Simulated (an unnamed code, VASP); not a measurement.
## One calculation of K, two programs

File POSCAR:

```
K
1.0
    7.3867433931      0.0000000000      0.0000000000
   -3.6933716966      6.3971074297      0.0000000000
    0.0000000000      0.0000000000      4.5280737000
K
3
Direct
    0.0000000000      0.0000000000      0.0000000000
    0.3333333333      0.6666666667      0.5000000000
    0.6666666667      0.3333333333      0.5000000000
```

INCAR.step1

```
SYSTEM = K
ALGO = Normal
EDIFF = 1E-5
EDIFFG = -0.005
ENCUT = 550
GGA = PE
GGA_COMPAT = .FALSE.
IBRION = 2
ISIF = 3
ISMEAR = -1
LASPH = .TRUE.
LCHARG = .FALSE.
LREAL = .FALSE.
LWAVE = .TRUE.
NELM = 120
NELMIN = 4
NSW = 100
PREC = Accurate
SIGMA = 0.1
```

File INCAR.step2:

```
SYSTEM = K
ALGO = Normal
EDIFF = 1E-7
EDIFFG = -0.01
ENCUT = 550
GGA_COMPAT = .FALSE.
IBRION = 2
ISIF = 3
ISMEAR = -1
ISTART = 1
LASPH = .TRUE.
LCHARG = .FALSE.
LMIXTAU = .TRUE.
LREAL = .FALSE.
LWAVE = .FALSE.
METAGGA = R2SCAN
NELM = 120
NELMIN = 4
NSW = 80
PREC = Accurate
SIGMA = 0.1
```

Contents of KPOINTS:

```
k-points
0
G
  5 5 7
  0 0 0
```

Input for the unnamed code:

```yaml
crystal:
  lattice:
    - [7.3867433931, 0.0, 0.0]
    - [-3.6933716966, 6.3971074297, 0.0]
    - [0.0, 0.0, 4.5280737]
  atoms:
    - { symbol: K, position: [0.0, 0.0, 0.0] }
    - { symbol: K, position: [0.3333333333, 0.6666666667, 0.5] }
    - { symbol: K, position: [0.6666666667, 0.3333333333, 0.5] }
hamiltonian:
  xc: r2scan
  pseudopotentials:
    kind: paw
    paw:
      K: "pseudopotentials/K.paw"
basis:
  ecutwfc: 500
  fft_grid_basis: typed
kpoints:
  mp_grid: { grid: [5, 5, 7], shift: [0, 0, 0] }
magnetization:
  spin_polarized: false
scf:
  occupations: { method: fermi_dirac, width: 0.1 }
relax:
  max_steps: 60
  f_tol: 0.01
  cell: {}
```

Alike in both runs: task relaxation of cell and atoms; functional r2SCAN; k mesh 5 × 5 × 7; occupations fermi-dirac, width 0.1 eV; no spin polarisation.

```csv
,VASP,unnamed code
version,VASP 6.6.1,unnamed code
potentials or method,"VASP PAW PBE potentials, release 64 (K_sv)","plane waves (500 eV) with PAW, scalar-relativistic"
plane-wave cutoff (eV),550,500
valence electrons in the cell,27,27
```

The unnamed code gave:

| Quantity | Value |
| --- | --- |
| relaxed volume (Å³/atom) | 76.84 |
| relaxed length of the cell vector where the two differ most in proportion (Å) | 4.547 |

Question: Estimate VASP's values.

Answer: Relaxed volume (Å³/atom): 76.48; relaxed length of the cell vector where the two differ most in proportion (Å): 4.538.

VASP's potentials were made for PBE, not for r2SCAN.

Run times:

- unnamed code: 96 s of wall time on 1 thread of an Intel Xeon Platinum 8259CL (Skylake/Cascade Lake), started by `dft run input.yaml --threads 1 --pin off --max-ram 3584MiB --backend cpu --events-out ev --progress --plain --runs-dir out`.

Each time is that of a single run on a host shared with other jobs, which can slow it. The unnamed code's time covers its whole relaxation, of 5 steps. The unnamed code was a development build. These times show the scale of the cost.
